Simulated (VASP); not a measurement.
# SrTiO3 in VASP: notebook, part 3 of 3

VASP 6.6.1. Earlier steps stand in the parts before.

## Step 4: Single point, r2SCAN+U (strain along c alone, the other axes held: +3.0 %)

The input, POSCAR:

```
SrTiO3
1.0
    3.9177112476      0.0000000000      0.0000000000
    0.0000000000      3.9177112476      0.0000000000
    0.0000000000      0.0000000000      4.0352425850
Sr Ti O
1 1 3
Direct
    0.0000000000      0.0000000000      0.0000000000
    0.5000000000      0.5000000000      0.5000000000
    0.5000000000      0.0000000000      0.5000000000
    0.5000000000      0.5000000000      0.0000000000
    0.0000000000      0.5000000000      0.5000000000
```

The input, INCAR.step1:

```
ALGO     = Normal         # electronic algorithm
EDIFF    = 1E-4           # SCF threshold, eV
ENCUT    = 520            # plane-wave cutoff, eV
GGA      = PE             # functional
ISMEAR   = 0              # smearing method
LASPH    = True           # aspherical terms in the spheres
LCHARG   = False          # write CHGCAR
LDAU     = True           # DFT+U
LDAUJ    = 0 0 0        
LDAUL    = -1 2 -1        # shell
LDAUTYPE = 2            
LDAUU    = 0 4 0          # U, eV
LMAXMIX  = 4              # l up to which the mixer works
LREAL    = False          # projectors in reciprocal space
LWAVE    = True           # write WAVECAR
NBANDS   = 28             # bands
NELM     = 150            # most SCF steps
PREC     = Accurate       # precision mode
SIGMA    = 0.02           # smearing width, eV
```

The input, INCAR.step2:

```
ALGO     = Normal         # electronic algorithm
EDIFF    = 1E-6           # SCF threshold, eV
ENCUT    = 520            # plane-wave cutoff, eV
ISIF     = 2              # what is computed and relaxed
ISMEAR   = 0              # smearing method
ISTART   = 1            
LASPH    = True           # aspherical terms in the spheres
LCHARG   = True           # write CHGCAR
LDAU     = True           # DFT+U
LDAUJ    = 0 0 0        
LDAUL    = -1 2 -1        # shell
LDAUPRINT= 1            
LDAUTYPE = 2            
LDAUU    = 0 4 0          # U, eV
LELF     = True           # ELF
LMAXMIX  = 4              # l up to which the mixer works
LMIXTAU  = True         
LREAL    = False          # projectors in reciprocal space
LVHAR    = True         
LWAVE    = False          # write WAVECAR
METAGGA  = R2SCAN         # meta-GGA
NBANDS   = 28             # bands
NELM     = 150            # most SCF steps
PREC     = Accurate       # precision mode
SIGMA    = 0.02           # smearing width, eV
```

The input, KPOINTS:

```
k-points
0
Gamma
  6 6 6
```

Potentials or basis: VASP PAW PBE potentials, release 64 (Sr_sv, Ti_sv, O).

On the command line:

```bash
$ cat potpaw_PBE.64/Sr_sv/POTCAR potpaw_PBE.64/Ti_sv/POTCAR potpaw_PBE.64/O/POTCAR > POTCAR
$ cp INCAR.step1 INCAR
$ mpirun -np 1 vasp_std > vasp.out
$ cp INCAR.step2 INCAR
$ mpirun -np 1 vasp_std > vasp.out
```

OUTCAR:

```text
EDIFF = 1E-6
   ENCUT = 520
   ISIF = 2
   ISMEAR = 0
   ISTART = 1
   LASPH = True
   LREAL = False
   METAGGA = R2SCAN
   NELM = 150
   PREC = Accurate

 ion  position               nearest neighbor table
   1  0.000  0.000  0.000-   4 2.77   4 2.77   4 2.77   4 2.77   5 2.81   3 2.81   5 2.81   5 2.81
                             3 2.81   5 2.81   3 2.81   3 2.81   2 3.43   2 3.43   2 3.43   2 3.43
   2  0.500  0.500  0.500-   3 1.96   5 1.96   3 1.96   5 1.96   4 2.02   4 2.02   1 3.43   1 3.43
                             1 3.43   1 3.43   1 3.43   1 3.43   1 3.43   1 3.43
   3  0.500  0.000  0.500-   2 1.96   2 1.96   1 2.81   1 2.81   1 2.81   1 2.81
   4  0.500  0.500  0.000-   2 2.02   2 2.02   1 2.77   1 2.77   1 2.77   1 2.77
   5  0.000  0.500  0.500-   2 1.96   2 1.96   1 2.81   1 2.81   1 2.81   1 2.81

  LATTYP: Found a simple tetragonal cell.
 ALAT       =     3.9177112476
 C/A-ratio  =     1.0300000000

  Lattice vectors:

 A1 = (   3.9177112476,   0.0000000000,   0.0000000000)
 A2 = (   0.0000000000,   3.9177112476,   0.0000000000)
 A3 = (   0.0000000000,   0.0000000000,   4.0352425850)

Analysis of symmetry for initial positions (statically):
=====================================================================
 Subroutine PRICEL returns:
 Original cell was already a primitive cell.

 Routine SETGRP: Setting up the symmetry group for a
 simple tetragonal supercell.

 Subroutine GETGRP returns: Found 16 space group operations
 (whereof 16 operations were pure point group operations)
 out of a pool of 16 trial point group operations.

The static configuration has the point symmetry D_4h.

Analysis of symmetry for dynamics (positions and initial velocities):
=====================================================================
 Subroutine PRICEL returns:
 Original cell was already a primitive cell.

 Routine SETGRP: Setting up the symmetry group for a
 simple tetragonal supercell.

 Subroutine GETGRP returns: Found 16 space group operations
 (whereof 16 operations were pure point group operations)
 out of a pool of 16 trial point group operations.

The dynamic configuration has the point symmetry D_4h.

 Subroutine INISYM returns: Found 16 space group operations
 (whereof 16 operations are pure point group operations),
 and found     1 'primitive' translations

----------------------------------------------------------------------------------------

                                     Primitive cell

  volume of cell :      61.9348

  direct lattice vectors                    reciprocal lattice vectors
     3.917711248  0.000000000  0.000000000     0.255251073  0.000000000  0.000000000
     0.000000000  3.917711248  0.000000000     0.000000000  0.255251073  0.000000000
     0.000000000  0.000000000  4.035242585     0.000000000  0.000000000  0.247816576

  length of vectors
     3.917711248  3.917711248  4.035242585     0.255251073  0.255251073  0.247816576

  position of ions in fractional coordinates (direct lattice)
     0.000000000  0.000000000  0.000000000
     0.500000000  0.500000000  0.500000000
     0.500000000  0.000000000  0.500000000
     0.500000000  0.500000000  0.000000000
[... 100 lines left out ...]
     AMIX     =   0.40;   BMIX     =  1.00
     AMIX_MAG =   1.60;   BMIX_MAG =  1.00
  volume/ion in A,a.u.               =      12.39        83.59
  Fermi-wavevector in a.u.,A,eV,Ry     =   1.415088  2.674128 27.245299  2.002473
  Thomas-Fermi vector in A             =   2.536562
   LORBIT       =      0    0 simple, 1 ext, 2 COOP (PROOUT), +10 PAW based schemes
 LDA+U is selected, type is set to LDAUTYPE =  2
   angular momentum for each species LDAUL =    -1    2   -1
   U (eV)           for each species LDAUU =   0.0  4.0  0.0
   J (eV)           for each species LDAUJ =   0.0  0.0  0.0
   METAGGA = R2SCAN    functional components
   LHFCALC =     F    Hartree Fock is set to
   AEXX    =    0.0000 exact exchange contribution
   IVDW    =     0    specifies the selected vdW correction
   LEPSILON=     F    determine dielectric tensor
   LRPA    =     F    only Hartree local field effects (RPA)
 non-spin polarized calculation
 Gauss-broadening in eV      SIGMA  =   0.02
  energy-cutoff  :      520.00
  volume of cell :       61.93
 maximum number of plane-waves:      1690
 NGX is ok and might be reduce to    30

atom =   2  type =  2  l = 2

 onsite density matrix

spin component  1

  0.0974  0.0000  0.0000  0.0000  0.0000
  0.0000  0.0914  0.0000  0.0000  0.0000
  0.0000  0.0000  0.2332 -0.0000 -0.0000
  0.0000  0.0000 -0.0000  0.0914  0.0000
  0.0000  0.0000 -0.0000  0.0000  0.2520

spin component  2

  0.0974  0.0000  0.0000  0.0000  0.0000
  0.0000  0.0914  0.0000  0.0000  0.0000
  0.0000  0.0000  0.2332 -0.0000 -0.0000
  0.0000  0.0000 -0.0000  0.0914  0.0000
  0.0000  0.0000 -0.0000  0.0000  0.2520

 occupancies and eigenvectors

  o =  0.0914  v =  0.0000 -0.9999  0.0000 -0.0160 -0.0000  0.0000  0.0000  0.0000  0.0000  0.0000      0.0000  0.0000  0.0000  0.0000  0.0000  0.0000  0.0000  0.0000  0.0000  0.0000
  o =  0.0914  v =  0.0000  0.0000  0.0000  0.0000  0.0000  0.0000 -0.9999  0.0000 -0.0160 -0.0000      0.0000  0.0000  0.0000  0.0000  0.0000  0.0000  0.0000  0.0000  0.0000  0.0000
  o =  0.0914  v =  0.0000  0.0160 -0.0000 -0.9999 -0.0000  0.0000  0.0000  0.0000  0.0000  0.0000      0.0000  0.0000  0.0000  0.0000  0.0000  0.0000  0.0000  0.0000  0.0000  0.0000
  o =  0.0914  v =  0.0000  0.0000  0.0000  0.0000  0.0000  0.0000  0.0160 -0.0000 -0.9999 -0.0000      0.0000  0.0000  0.0000  0.0000  0.0000  0.0000  0.0000  0.0000  0.0000  0.0000
  o =  0.0974  v =  0.0000  0.0000  0.0000  0.0000  0.0000  1.0000  0.0000  0.0000  0.0000  0.0000      0.0000  0.0000  0.0000  0.0000  0.0000  0.0000  0.0000  0.0000  0.0000  0.0000
  o =  0.0974  v =  1.0000  0.0000  0.0000  0.0000  0.0000  0.0000  0.0000  0.0000  0.0000  0.0000      0.0000  0.0000  0.0000  0.0000  0.0000  0.0000  0.0000  0.0000  0.0000  0.0000
  o =  0.2332  v =  0.0000 -0.0000 -1.0000 -0.0000 -0.0000  0.0000  0.0000  0.0000  0.0000  0.0000      0.0000  0.0000  0.0000  0.0000  0.0000  0.0000  0.0000  0.0000  0.0000  0.0000
  o =  0.2332  v =  0.0000  0.0000  0.0000  0.0000  0.0000  0.0000 -0.0000 -1.0000 -0.0000 -0.0000      0.0000  0.0000  0.0000  0.0000  0.0000  0.0000  0.0000  0.0000  0.0000  0.0000
  o =  0.2520  v =  0.0000  0.0000  0.0000  0.0000  0.0000  0.0000 -0.0000 -0.0000 -0.0000  1.0000      0.0000  0.0000  0.0000  0.0000  0.0000  0.0000  0.0000  0.0000  0.0000  0.0000
  o =  0.2520  v =  0.0000 -0.0000 -0.0000 -0.0000  1.0000  0.0000  0.0000  0.0000  0.0000  0.0000      0.0000  0.0000  0.0000  0.0000  0.0000  0.0000  0.0000  0.0000  0.0000  0.0000

 number of electron      39.9999996 magnetization

 Free energy of the ion-electron system (eV)
  ---------------------------------------------------
  ext. energy  EPLUGINS =         0.00000000
  ---------------------------------------------------
  free energy    TOTEN  =       -60.68187629 eV

  energy without entropy =      -60.68187629  energy(sigma->0) =      -60.68187629

 E-fermi :   3.8580     XC(G=0): -11.7169

 val. band max:        3.7067336344   @ k =   0.5000   0.5000   0.5000
 cond. band min:       6.4112559547   @ k =   0.0000   0.0000   0.0000
 fundamental gap:      2.7045223204
 Fermi energy:         3.8580353197

 k-point     1 :       0.0000    0.0000    0.0000
  band No.  band energies     occupation
      1     -56.2118      2.00000
      2     -31.3360      2.00000
      3     -31.3360      2.00000
      4     -31.3253      2.00000
      5     -30.3285      2.00000
      6     -14.6872      2.00000
[... 733 lines left out ...]
     27      12.2369      0.00000
     28      13.1843      0.00000

 [... further k-points ...]
[... 5 lines left out ...]
  --------------------------------------------------------------------------------------
  -------------------------------------------------------------------------------------
  Total        0.0558761      0.0558761     -2.5277032      0.0000000      0.0000000      0.0000000
  in kB        1.4454472      1.4454472    -65.3886180      0.0000000      0.0000000      0.0000000
  external PRESSURE =     -20.8325745 kB  Pullay stress =       0.0000000 kB

 VOLUME and BASIS-vectors are now :
 -----------------------------------------------------------------------------
  energy-cutoff  :      520.00
  volume of cell :       61.93
      direct lattice vectors                 reciprocal lattice vectors
     3.917711248  0.000000000  0.000000000     0.255251073  0.000000000  0.000000000
     0.000000000  3.917711248  0.000000000     0.000000000  0.255251073  0.000000000
     0.000000000  0.000000000  4.035242585     0.000000000  0.000000000  0.247816576

 POSITION                                       TOTAL-FORCE (eV/Angst)
 -----------------------------------------------------------------------------------
      0.00000      0.00000      0.00000         0.000000      0.000000      0.000000
      1.95886      1.95886      2.01762         0.000000      0.000000      0.000000
      1.95886      0.00000      2.01762         0.000000      0.000000      0.000000
      1.95886      1.95886      0.00000         0.000000      0.000000      0.000000
      0.00000      1.95886      2.01762         0.000000      0.000000      0.000000
 -----------------------------------------------------------------------------------
    total drift:                                0.000000      0.000000     -0.000000

  FREE ENERGIE OF THE ION-ELECTRON SYSTEM (eV)
  ---------------------------------------------------
  free  energy   TOTEN  =       -60.6818762934 eV

  energy  without entropy=      -60.6818762934  energy(sigma->0) =      -60.68187629
```

Run time: 3.2 min. Hardware: 1 thread of Intel Xeon Platinum 8488C (Sapphire Rapids), shared host; peak memory 0.21 GiB.

Results:

- Free energy: -60.6819 eV
- Pressure: -2.1 GPa
- Band gap on the k mesh: 2.70 eV (least direct gap 3.20 eV)

Eigenvalues of the final occupation matrices:
| site | spin | trace | eigenvalues |
| --- | --- | --- | --- |
| site 2 d | 1 | 0.77 | 0.09 0.09 0.10 0.23 0.25 |
| site 2 d | 2 | 0.77 | 0.09 0.09 0.10 0.23 0.25 |

Caveat: the cell differs from its parent crystal (strain along c alone, the other axes held: +3.0 %); the stress differs along the axes, from -7 to 0 GPa; the PAW data sets were made with another functional, which shifts forces and pressure a little.

## Step 5: Single point, r2SCAN+U (strain along c alone, the other axes held: +4.5 %)

POSCAR: that of step 4 with these lines changed.

```diff
@@ -4,3 +4,3 @@
     0.0000000000      3.9177112476      0.0000000000
-    0.0000000000      0.0000000000      4.0352425850
+    0.0000000000      0.0000000000      4.0940082537
 Sr Ti O
```

The input, INCAR.step1:

```
PREC = Accurate
ENCUT = 520
ISMEAR = 0
SIGMA = 0.02
LREAL = False
LASPH = True
NELM = 150
LMAXMIX = 4
LDAU = True
LDAUTYPE = 2
LDAUL = -1 2 -1
LDAUU = 0 4 0
LDAUJ = 0 0 0
NBANDS = 28
GGA = PE
ALGO = Normal
EDIFF = 1E-4
LWAVE = True
LCHARG = False
```

The input, INCAR.step2:

```
PREC = Accurate
ENCUT = 520
EDIFF = 1E-7
ISMEAR = 0
SIGMA = 0.02
LREAL = False
LASPH = True
NELM = 150
ALGO = Normal
ISIF = 2
LWAVE = False
LCHARG = True
LMAXMIX = 4
LDAU = True
LDAUTYPE = 2
LDAUL = -1 2 -1
LDAUU = 0 4 0
LDAUJ = 0 0 0
LDAUPRINT = 1
METAGGA = R2SCAN
LMIXTAU = True
LELF = True
LVHAR = True
NBANDS = 28
ISTART = 1
```

The input, KPOINTS:

```
regular mesh
0
Gamma
  6 6 6
```

On the command line:

```bash
$ cat potpaw_PBE.64/Sr_sv/POTCAR potpaw_PBE.64/Ti_sv/POTCAR potpaw_PBE.64/O/POTCAR > POTCAR
$ cp INCAR.step1 INCAR
$ mpirun -np 1 vasp_std > vasp.out
$ cp INCAR.step2 INCAR
$ mpirun -np 1 vasp_std > vasp.out
```

Wall time 3.8 min (1 thread of Intel Xeon Platinum 8488C (Sapphire Rapids), shared host); peak memory 0.21 GiB.

The run converged. Its results:

```yaml
Free_energy: -60.6354 eV
Pressure: -4.2 GPa
Band_gap_on_the_k_mesh: 2.64 eV (least direct gap 3.16 eV)
```

Stress tensor (GPa, compression positive):
```
 -1.19   0.00   0.00
  0.00  -1.19   0.00
  0.00   0.00 -10.33
```

Levels at points of the mesh, in eV from the valence-band top:
| k point | band 17 | band 18 | band 19 | band 20 | band 21 | band 22 | band 23 | band 24 |
| --- | --- | --- | --- | --- | --- | --- | --- | --- |
| (0.00, 0.00, 0.00) | -1.14 | -0.53 | -0.52 | -0.52 | 2.64 | 2.64 | 2.70 | 4.08 |
| (0.50, 0.00, 0.00) | -2.31 | -1.93 | -0.93 | -0.88 | 2.83 | 4.15 | 4.48 | 4.48 |
| (0.50, 0.50, 0.00) | -2.00 | -1.47 | -1.47 | -0.06 | 4.50 | 4.50 | 4.89 | 5.00 |
| (0.00, 0.00, 0.50) | -1.92 | -1.92 | -0.86 | -0.86 | 2.84 | 4.12 | 4.12 | 4.35 |
| (0.50, 0.00, 0.50) | -2.04 | -1.72 | -1.71 | -0.22 | 4.14 | 4.49 | 4.80 | 5.25 |
| (0.50, 0.50, 0.50) | -3.51 | -0.10 | -0.10 | 0.00 | 4.98 | 4.98 | 5.17 | 7.21 |

Eigenvalues of the final occupation matrices:
```tsv
site	spin	trace	eigenvalues
site 2 d	1	0.76	0.09 0.09 0.10 0.23 0.25
site 2 d	2	0.76	0.09 0.09 0.10 0.23 0.25
```

Caveat: the cell differs from its parent crystal (strain along c alone, the other axes held: +4.5 %); the stress differs along the axes, from -10 to -1 GPa; the PAW data sets were made with another functional, which shifts forces and pressure a little. A k mesh can miss the band edges.

## Step 6: Relaxation of cell and atoms, r2SCAN+U

This run uses another cell than the first one, of 11.98 Å³/atom.

POSCAR: that of step 5 with these lines changed.

```diff
@@ -2,5 +2,5 @@
 1.0
-    3.9177112476      0.0000000000      0.0000000000
-    0.0000000000      3.9177112476      0.0000000000
-    0.0000000000      0.0000000000      4.0940082537
+    3.9127013100      0.0000000000      0.0000000000
+    0.0000000000      3.9127013100      0.0000000000
+    0.0000000000      0.0000000000      3.9127013100
 Sr Ti O
```

The input, INCAR.step1:

```
SYSTEM = SrTiO3
PREC = Accurate
ENCUT = 600
ISMEAR = 0
SIGMA = 0.02
LREAL = .False.
LASPH = .True.
NELM = 150
LMAXMIX = 4
LDAU = .True.
LDAUTYPE = 2
LDAUL = -1 2 -1
LDAUU = 0 4 0
LDAUJ = 0 0 0
GGA = PE
ALGO = Normal
EDIFF = 1E-4
LWAVE = .True.
LCHARG = .False.
```

The input, INCAR.step2:

```
SYSTEM = SrTiO3
PREC = Accurate
ENCUT = 600
EDIFF = 1E-6
ISMEAR = 0
SIGMA = 0.02
LREAL = .False.
LASPH = .True.
NELM = 150
ALGO = Normal
ISIF = 3
LWAVE = .False.
LCHARG = .False.
LMAXMIX = 4
LDAU = .True.
LDAUTYPE = 2
LDAUL = -1 2 -1
LDAUU = 0 4 0
LDAUJ = 0 0 0
LDAUPRINT = 1
METAGGA = R2SCAN
LMIXTAU = .True.
IBRION = 2
NSW = 100
EDIFFG = -0.005
ISTART = 1
```

The input, KPOINTS:

```
regular mesh
0
Gamma
  6 6 6
  0 0 0
```

Potentials or basis: VASP PAW PBE potentials, release 64 (Sr_sv, Ti_sv, O).

On the command line:

```bash
$ cat potpaw_PBE.64/Sr_sv/POTCAR potpaw_PBE.64/Ti_sv/POTCAR potpaw_PBE.64/O/POTCAR > POTCAR
$ cp INCAR.step1 INCAR
$ mpirun -np 1 vasp_std > vasp.out
$ cp INCAR.step2 INCAR
$ mpirun -np 1 vasp_std > vasp.out
```

It took 3.1 min on 1 thread of Intel Xeon Platinum 8488C (Sapphire Rapids), shared host; peak memory 0.22 GiB.

It converged, with:

| Quantity | Value |
| --- | --- |
| Free energy | -60.7181 eV |
| Relaxed volume | 12.22 Å³/atom |
| Relaxed cell | a = 3.939 Å, b = 3.939 Å, c = 3.939 Å, α = 90.00°, β = 90.00°, γ = 90.00° |
| Space group after relaxing (to 0.1 Å) | Pm-3m (No. 221) |
| Energy gained by relaxing | 2.8 meV/atom |
| Ionic steps | 3 |
| Pressure after relaxing | 0.0 GPa |
| Band gap on the k mesh | 2.80 eV (least direct gap 3.25 eV) |

Step by step:
```
step  energy change (eV)  largest force (eV/Å)  pressure (GPa)  volume (Å³)
   1              0.0000                0.0000            3.78        59.90
   2              0.0009                0.0000           -3.66        62.39
   3             -0.0140                0.0000            0.00        61.11
```

Final structure:
```cif
data_structure
_symmetry_space_group_name_H-M 'P 1'
_symmetry_Int_Tables_number 1
_cell_length_a 3.9388
_cell_length_b 3.9388
_cell_length_c 3.9388
_cell_angle_alpha 90.000
_cell_angle_beta 90.000
_cell_angle_gamma 90.000
_cell_volume 61.11
loop_
_atom_site_label
_atom_site_type_symbol
_atom_site_fract_x
_atom_site_fract_y
_atom_site_fract_z
_atom_site_occupancy
Sr1 Sr 0.00000 0.00000 0.00000 1
Ti1 Ti 0.50000 0.50000 0.50000 1
O1 O 0.50000 0.00000 0.50000 1
O2 O 0.50000 0.50000 0.00000 1
O3 O 0.00000 0.50000 0.50000 1
```

Levels at points of the mesh, in eV from the valence-band top:
```tsv
k point	band 18	band 19	band 20	band 21	band 22	band 23
(0.00, 0.00, 0.00)	-0.45	-0.45	-0.45	2.80	2.80	2.80
(0.50, 0.00, 0.00)	-1.95	-0.84	-0.84	2.98	4.49	4.57
(0.50, 0.50, 0.00)	-1.60	-1.60	-0.09	4.59	4.59	5.08
(0.50, 0.50, 0.50)	0.00	0.00	0.00	5.27	5.27	5.27
```

Eigenvalues of the final occupation matrices:
| site | spin | trace | eigenvalues |
| --- | --- | --- | --- |
| site 2 d | 1 | 0.77 | 0.09 0.09 0.09 0.25 0.25 |
| site 2 d | 2 | 0.77 | 0.09 0.09 0.09 0.25 0.25 |

Caveat: the PAW data sets were made with another functional, which shifts forces and pressure a little. A k mesh can miss the band edges.

## Step 7: Summary

| task | potentials or basis | cell | cutoff (eV) | gap on the mesh (eV) | pressure (GPa) |
| --- | --- | --- | --- | --- | --- |
| single point | VASP PAW PBE potentials, release 64 (Sr_sv, Ti_sv, O_h) | a = 3.829 Å, 5 atoms | 1480 | 3.03 | 18.8 |
| single point | VASP PAW PBE potentials, release 64 (Sr_sv, Ti_sv, O) | a = 3.918, b = 3.918, c = 3.976 Å, 5 atoms | 520 | 2.77 | 0.4 |
| single point | VASP PAW PBE potentials, release 64 (Sr_sv, Ti_sv, O) | a = 3.918, b = 3.918, c = 4.035 Å, 5 atoms | 520 | 2.70 | -2.1 |
| single point | VASP PAW PBE potentials, release 64 (Sr_sv, Ti_sv, O) | a = 3.918, b = 3.918, c = 4.094 Å, 5 atoms | 520 | 2.64 | -4.2 |
| relaxation of cell and atoms | VASP PAW PBE potentials, release 64 (Sr_sv, Ti_sv, O) | relaxed from a = 3.913 Å, 5 atoms | 600 | 2.80 | 0.0 |

Alike in all rows: level r2SCAN+U; no spin polarisation; Ti d U = 4.0 eV; k mesh 6 × 6 × 6; smearing gaussian 0.02 eV.

Caveats: the PAW data sets were made with another functional, which shifts forces and pressure a little; the cell stands under pressure (at least some runs); the stress differs along the axes, from -7 to 0 GPa (at least some runs); the stress differs along the axes, from -10 to -1 GPa (at least some runs).

Absolute energies hang on the potentials; compare differences alone.
